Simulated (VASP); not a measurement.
# MgS (wurtzite type) (P6_3mc) in VASP: a series of runs

The runs below take MgS (wurtzite type) through single point, relaxation of cell and atoms, with PBE.

All numbers are computed with VASP 6.6.1; they aren't measurements. Logs are shortened: lines on timing, memory, paths and dates and some standing lists are left out, and cuts for length are marked.

## 1. The cell of the first run

It takes space group P6_3mc (No. 186, hexagonal). The conventional cell has a = 4.054 Å, b = 4.054 Å, c = 6.492 Å, α = 90.00°, β = 90.00°, γ = 120.00°. Within 3.3 Å of Mg (site symmetry 3m) lie 4 S at 2.47 Å. S (site symmetry 3m) has 4 Mg at 2.47 Å within 3.3 Å.

## 2. Single point, PBE

INCAR

```
SYSTEM = MgS
PREC = Accurate
ENCUT = 520
EDIFF = 1E-6
ISMEAR = -1
SIGMA = 0.05
LREAL = .FALSE.
LASPH = .TRUE.
NELM = 80
ALGO = Normal
ISIF = 2
LWAVE = .FALSE.
LCHARG = .TRUE.
GGA = PE
LELF = .TRUE.
LVHAR = .TRUE.
NBANDS = 16
```

KPOINTS

```
Automatic mesh
0
G
  12 12 7
  0 0 0
```

POSCAR

```
MgS
1.0
    4.0543051470      0.0000000000      0.0000000000
   -2.0271525735      3.5111312520      0.0000000000
    0.0000000000      0.0000000000      6.4920221307
Mg S
2 2
Direct
    0.3333333333      0.6666666667     -0.0024209933
    0.6666666667      0.3333333333      0.4975790067
    0.3333333333      0.6666666667      0.3784209933
    0.6666666667      0.3333333333      0.8784209933
```

Potentials or basis: VASP PAW PBE potentials, release 64 (Mg, S).

On the command line:

```bash
> cat potpaw_PBE.64/Mg/POTCAR potpaw_PBE.64/S/POTCAR > POTCAR
> mpirun -np 1 vasp_std > vasp.out
```

OUTCAR:

```text
SYSTEM = MgS
   PREC = Accurate
   ENCUT = 520
   EDIFF = 1E-6
   ISMEAR = -1
   LREAL = .FALSE.
   LASPH = .TRUE.
   NELM = 80
   ISIF = 2
   GGA = PE

 ion  position               nearest neighbor table
   1  0.333  0.667  0.998-   4 2.47   4 2.47   4 2.47   3 2.47
   2  0.667  0.333  0.498-   3 2.47   3 2.47   3 2.47   4 2.47
   3  0.333  0.667  0.378-   2 2.47   2 2.47   2 2.47   1 2.47
   4  0.667  0.333  0.878-   1 2.47   1 2.47   1 2.47   2 2.47

  LATTYP: Found a hexagonal cell.
 ALAT       =     4.0543051470
 C/A-ratio  =     1.6012662825

  Lattice vectors:

 A1 = (   4.0543051470,   0.0000000000,   0.0000000000)
 A2 = (  -2.0271525735,   3.5111312520,   0.0000000000)
 A3 = (   0.0000000000,   0.0000000000,   6.4920221307)

Analysis of symmetry for initial positions (statically):
=====================================================================
 Subroutine PRICEL returns:
 Original cell was already a primitive cell.

 Routine SETGRP: Setting up the symmetry group for a
 hexagonal supercell.

 Subroutine GETGRP returns: Found 12 space group operations
 (whereof  6 operations were pure point group operations)
 out of a pool of 24 trial point group operations.

The static configuration has the point symmetry C_3v.
 The point group associated with its full space group is C_6v.

Analysis of symmetry for dynamics (positions and initial velocities):
=====================================================================
 Subroutine PRICEL returns:
 Original cell was already a primitive cell.

 Routine SETGRP: Setting up the symmetry group for a
 hexagonal supercell.

 Subroutine GETGRP returns: Found 12 space group operations
 (whereof  6 operations were pure point group operations)
 out of a pool of 24 trial point group operations.

The dynamic configuration has the point symmetry C_3v.
 The point group associated with its full space group is C_6v.

 Subroutine INISYM returns: Found 12 space group operations
 (whereof  6 operations are pure point group operations),
 and found     1 'primitive' translations

----------------------------------------------------------------------------------------

                                     Primitive cell

  volume of cell :      92.4152

  direct lattice vectors                    reciprocal lattice vectors
     4.054305147  0.000000000  0.000000000     0.246651390  0.142404246  0.000000000
[... 90 lines left out ...]
   EDIFF  = 0.1E-05   stopping-criterion for ELM
   LREAL  =      F    real-space projection
   EDIFFG = 0.1E-04   stopping-criterion for IOM
   NSW    =      0    number of steps for IOM
   IBRION =     -1    ionic relax: 0-MD 1-quasi-New 2-CG
   NFREE  =      0    steps in history (QN), initial steepest desc. (CG)
   ISIF   =      2    stress and relaxation
   ISYM   =      2    0-nonsym 1-usesym 2-fastsym
   POTIM  = 0.5000    time-step for ionic-motion
   TEBEG  =    0.0;   TEEND  =   0.0 temperature during run
   PSTRESS=    0.0 pullay stress
   NELECT =      16.0000    total number of electrons
   NUPDOWN=      -1.0000    fix difference up-down
   EMIN   =  10.00;   EMAX   =-10.00  energy-range for DOS
   EFERMI =   0.00;   METHOD = LEGACY
   ISMEAR =    -1;   SIGMA  =   0.05  broadening in eV -4-tet -1-fermi 0-gaus
   EFERMI_NEDOS =   21; number of points for ismear=-14 and -15
   IALGO  =     38    algorithm
   IMIX   =      4    mixing-type and parameters
     AMIX     =   0.40;   BMIX     =  1.00
     AMIX_MAG =   1.60;   BMIX_MAG =  1.00
  volume/ion in A,a.u.               =      23.10       155.91
  Fermi-wavevector in a.u.,A,eV,Ry     =   0.912432  1.724246 11.327278  0.832531
  Thomas-Fermi vector in A             =   2.036827
   LORBIT       =      0    0 simple, 1 ext, 2 COOP (PROOUT), +10 PAW based schemes
   GGA     = PE    functional components
   LHFCALC =     F    Hartree Fock is set to
   AEXX    =    0.0000 exact exchange contribution
   IVDW    =     0    specifies the selected vdW correction
   LEPSILON=     F    determine dielectric tensor
   LRPA    =     F    only Hartree local field effects (RPA)
 non-spin polarized calculation
  energy-cutoff  :      520.00
  volume of cell :       92.42
 maximum number of plane-waves:      2510
   NGX = 15   NGY = 15   NGZ = 25

 number of electron      16.0000002 magnetization

 Free energy of the ion-electron system (eV)
  ---------------------------------------------------
  ext. energy  EPLUGINS =         0.00000000
  ---------------------------------------------------
  free energy    TOTEN  =       -16.98066438 eV

  energy without entropy =      -16.98066438  energy(sigma->0) =      -16.98066438

 E-fermi :   2.0107     XC(G=0):  -8.3105

 val. band max:        1.0452831445   @ k =   0.0000   0.0000   0.0000
 cond. band min:       4.4168825425   @ k =   0.0000   0.0000   0.0000
 fundamental gap:      3.3715993979
 Fermi energy:         2.0107408679

 k-point     1 :       0.0000    0.0000    0.0000
  band No.  band energies     occupation
      1     -10.2679      2.00000
      2      -9.5747      2.00000
      3      -2.0907      2.00000
      4       0.5293      2.00000
      5       0.5293      2.00000
      6       0.9329      2.00000
[... 433 lines left out ...]
      3      -1.6017      2.00000
      4      -1.1261      2.00000
      5      -0.8163      2.00000
      6       0.0400      2.00000
[... 8 lines left out ...]
     15       9.9080      0.00000
     16      11.1670      0.00000

 [... further k-points ...]

------------------------ aborting loop because EDIFF is reached ----------------------------------------

  FORCE on cell =-STRESS in cart. coord.  units (eV):
  Direction    XX          YY          ZZ          XY          YZ          ZX
  --------------------------------------------------------------------------------------
  -------------------------------------------------------------------------------------
  Total       -0.0915892     -0.0915892     -0.0790603      0.0000000     -0.0000000      0.0000000
  in kB       -1.5878566     -1.5878566     -1.3706473      0.0000000     -0.0000000      0.0000000
  external PRESSURE =      -1.5154535 kB  Pullay stress =       0.0000000 kB

 VOLUME and BASIS-vectors are now :
 -----------------------------------------------------------------------------
  energy-cutoff  :      520.00
  volume of cell :       92.42
      direct lattice vectors                 reciprocal lattice vectors
     4.054305147  0.000000000  0.000000000     0.246651390  0.142404246  0.000000000
    -2.027152573  3.511131252  0.000000000     0.000000000  0.284808493  0.000000000
     0.000000000  0.000000000  6.492022131     0.000000000  0.000000000  0.154035211

 POSITION                                       TOTAL-FORCE (eV/Angst)
 -----------------------------------------------------------------------------------
     -0.00000      2.34075      6.47630         0.000000      0.000000     -0.001058
      2.02715      1.17038      3.23029        -0.000000     -0.000000     -0.001058
     -0.00000      2.34075      2.45672        -0.000000     -0.000000      0.001058
      2.02715      1.17038      5.70273         0.000000      0.000000      0.001058
 -----------------------------------------------------------------------------------
    total drift:                               -0.000000      0.000000     -0.000078

  FREE ENERGIE OF THE ION-ELECTRON SYSTEM (eV)
  ---------------------------------------------------
  free  energy   TOTEN  =       -16.9806643812 eV

  energy  without entropy=      -16.9806643811  energy(sigma->0) =      -16.98066438
```

Wall time 49 s (1 thread of Intel Xeon 6975P-C (Granite Rapids), shared host); peak memory 0.25 GiB.

What came out:

```yaml
Free_energy: -16.9807 eV
Pressure: -0.2 GPa
Band_gap_on_the_k_mesh: 3.37 eV
```

A k mesh can miss the band edges.

## 3. Relaxation of cell and atoms, PBE

This run uses another cell than the first one, of 22.52 Å³/atom.

INCAR

```
SYSTEM = MgS
PREC = Accurate ; ENCUT = 600
EDIFF = 1E-6 ; ISMEAR = -1
SIGMA = 0.05 ; LREAL = .False.
LASPH = .True. ; NELM = 80
ALGO = Normal ; ISIF = 3
LWAVE = .False. ; LCHARG = .False.
GGA = PE ; IBRION = 2
NSW = 100 ; EDIFFG = -0.005
```

KPOINTS

```
Automatic mesh
0
Gamma
  12 12 7
  0 0 0
```

POSCAR

```
MgS
1.0
    3.9963472335      0.0000000000      0.0000000000
   -1.9981736168      3.4609382266      0.0000000000
    0.0000000000      0.0000000000      6.5140459906
Mg S
2 2
Direct
    0.3333333333      0.6666666667      0.0000000000
    0.6666666667      0.3333333333      0.5000000000
    0.3333333333      0.6666666667      0.3760000000
    0.6666666667      0.3333333333      0.8760000000
```

Potentials or basis: VASP PAW PBE potentials, release 64 (Mg, S).

On the command line:

```bash
> cat potpaw_PBE.64/Mg/POTCAR potpaw_PBE.64/S/POTCAR > POTCAR
> mpirun -np 1 vasp_std > vasp.out
```

Run time: 3.5 min. Hardware: 1 thread of Intel Xeon 6975P-C (Granite Rapids), shared host; peak memory 0.3 GiB.

It converged, with:

- Free energy: -16.9814 eV
- Relaxed volume: 23.05 Å³/atom
- Relaxed cell: a = 4.050 Å, b = 4.050 Å, c = 6.489 Å, α = 90.00°, β = 90.00°, γ = 120.00°
- Space group after relaxing (to 0.1 Å): P6_3mc (No. 186)
- Energy gained by relaxing: 3.0 meV/atom
- Ionic steps: 12
- Pressure after relaxing: 0.0 GPa
- Band gap on the k mesh: 3.39 eV

The path:
```
step  energy change (eV)  largest force (eV/Å)  pressure (GPa)  volume (Å³)
   1              0.0000                0.0376            1.38        90.10
   2             -0.0096                0.0458           -0.25        92.65
   3             -0.0098                0.0451           -0.06        92.31
   4             -0.0105                0.0385           -0.04        92.29
   5             -0.0117                0.0201           -0.01        92.23
   6             -0.0113                0.0106            0.03        92.10
   7             -0.0120                0.0079            0.01        92.18
   8             -0.0120                0.0084            0.01        92.18
   9             -0.0119                0.0147            0.00        92.21
  10             -0.0120                0.0090            0.00        92.19
  11             -0.0120                0.0061           -0.01        92.20
  12             -0.0120                0.0012            0.00        92.19
```

Final structure:
```cif
data_structure
_symmetry_space_group_name_H-M 'P 1'
_symmetry_Int_Tables_number 1
_cell_length_a 4.0503
_cell_length_b 4.0503
_cell_length_c 6.4893
_cell_angle_alpha 90.000
_cell_angle_beta 90.000
_cell_angle_gamma 120.000
_cell_volume 92.19
loop_
_atom_site_label
_atom_site_type_symbol
_atom_site_fract_x
_atom_site_fract_y
_atom_site_fract_z
_atom_site_occupancy
Mg1 Mg 0.33333 0.66667 0.99763 1
Mg2 Mg 0.66667 0.33333 0.49763 1
S1 S 0.33333 0.66667 0.37837 1
S2 S 0.66667 0.33333 0.87837 1
```

Levels at points of the mesh, in eV from the valence-band top:
```tsv
k point	band 4	band 5	band 6	band 7	band 8	band 9	band 10	band 11	band 12
(0.00, 0.00, 0.00)	-0.51	-0.51	-0.11	-0.11	0.00	3.39	4.68	7.50	7.50
(0.50, 0.00, 0.00)	-2.38	-1.82	-1.17	-0.89	-0.43	4.77	5.21	5.76	7.50
```

A k mesh can miss the band edges.
